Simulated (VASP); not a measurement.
N, 2 atoms in the cell. Symmetry: P6_3/mmc, No. 194, hexagonal system. The conventional cell has a = 2.615 Å, b = 2.615 Å, c = 2.486 Å, α = 90.00°, β = 90.00°, γ = 120.00°. N (site symmetry -6m2) has 14 N at 1.96 to 2.61 Å within 2.7 Å. 

| Item | Value |
| --- | --- |
| Program | VASP 6.6.1 |
| Task | phonons |
| Functional | PBE |
| Dispersion | D3(BJ) |
| Potentials or basis | VASP PAW PBE potentials, release 64 (N) |
| Cutoff | 600 eV |
| k mesh | 18 × 18 × 16 |
| Occupations | fermi-dirac, width 0.15 eV |
| Spin | no spin polarisation |
| Dipole correction | no |
| Further INCAR settings | ALGO = Normal; EDIFF = 1e-08; IBRION = 6; POTIM = 0.015; NSW = 1 |

Potentials or basis: VASP PAW PBE potentials, release 64 (N).

Command:

```bash
$ cat potpaw_PBE.64/N/POTCAR > POTCAR
$ mpirun -np 1 vasp_std > vasp.out
```

Hardware: 1 thread of Intel Xeon 8259CL, with other jobs on the host.

**Question.** Estimate the wall time of this run.

**Answer.** Run time: 6.5 min on 1 thread of Intel Xeon 8259CL (shared host), peak memory 0.43 GiB. Counts: scf iterations 42, k points 333.
